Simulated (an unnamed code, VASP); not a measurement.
**Two plane-wave programs on Hf4F**

File INCAR:

```
SYSTEM = Hf4F
PREC = Accurate
ENCUT = 640
EDIFF = 1E-6
ISMEAR = 0
SIGMA = 0.1
LREAL = .False.
LASPH = .True.
NELM = 300
ALGO = Normal
ISIF = 2
LWAVE = .False.
LCHARG = .True.
LDIPOL = .True.
IDIPOL = 3
DIPOL = 0.5 0.5 0.376
GGA = PE
LVHAR = .True.
LVACPOTAV = .True.
NBANDS = 32
GGA_COMPAT = .False.
NELMDL = -8
AMIX = 0.1
BMIX = 1E-4
AMIX_MAG = 0.4
BMIX_MAG = 1E-4
KPAR = 4
```

Contents of KPOINTS:

```
regular mesh
0
Gamma
  9 9 1
  0 0 0
```

The input POSCAR:

```
Hf4F
1.0
    3.2048170381      0.0000000000      0.0000000000
   -1.6024085190      2.7754529695      0.0000000000
    0.0000000000      0.0000000000     24.5281466259
Hf F
4 1
Direct
    0.6666666667      0.3333333333      0.1630779553
    0.3333333333      0.6666666667      0.2663815885
    0.6666666667      0.3333333333      0.3732987945
    0.3333333333      0.6666666667      0.4699966451
    0.8888888889      0.1111111111      0.6073898225
```

Input for the unnamed code:

```yaml
crystal:
  lattice:
    - [3.2048170381, 0.0, 0.0]
    - [-1.602408519, 2.7754529695, 0.0]
    - [0.0, 0.0, 24.5281466259]
  atoms:
    - { symbol: Hf, position: [0.6666666667, 0.3333333333, 0.1630779553] }
    - { symbol: Hf, position: [0.3333333333, 0.6666666667, 0.2663815885] }
    - { symbol: Hf, position: [0.6666666667, 0.3333333333, 0.3732987945] }
    - { symbol: Hf, position: [0.3333333333, 0.6666666667, 0.4699966451] }
    - { symbol: F, position: [0.8888888889, 0.1111111111, 0.6073898225] }
basis:
  ecutwfc: 420
kpoints:
  mp_grid: { grid: [9, 9, 1] }
hamiltonian:
  xc: pbe
scf:
  occupations: { method: gaussian, width: 0.1 }
output:
  forces: true
  eigenvalues: true
efield:
  axis: 3
  dipole_correction: true
  ramp_width: 0.04
```

Alike in both runs: task single point; functional PBE; k mesh 9 × 9 × 1; occupations gaussian, width 0.1 eV; no spin polarisation.

|  | VASP | unnamed code |
| --- | --- | --- |
| version | VASP 6.6.1 | unnamed code |
| potentials or method | VASP PAW PBE potentials, release 64 (Hf_pv, F) | scalar-relativistic, plane waves, PAW |
| plane-wave cutoff (eV) | 640 | 420 |
| valence electrons in the cell | 47 | 111 |

|  | VASP | unnamed code | unnamed code less VASP |
| --- | --- | --- | --- |
| gap on the k mesh at the Fermi level (eV) | none | none | - |
| rms of the force components (eV/Å) | 0.540 | 0.546 | +0.0053 |
| work function, face that differs most (eV) | 10.96 | 10.95 | -0.008 |

Atom by atom the forces differ by 0.019 eV/Å (rms over components). A gap of «none» marks a metal or a gap that the smearing closes. VASP's potentials hold 47 valence electrons a cell and the unnamed code's 111, so a difference there can come from the potentials and not from the codes. The unnamed code's warnings: vacuum density over bound.

Neither program's run includes spin-orbit coupling.

Time and hardware:

- unnamed code: 36 s of wall time on 1 thread of an Arm Neoverse V2, started by `dft run input.yaml --threads 1 --pin off --max-ram 3072MiB --backend cpu --events-out ev --progress --plain --runs-dir out`.

Each time is that of a single run on a shared host, so it is rough. A time includes anything else that the run computed. The unnamed code was a development build.
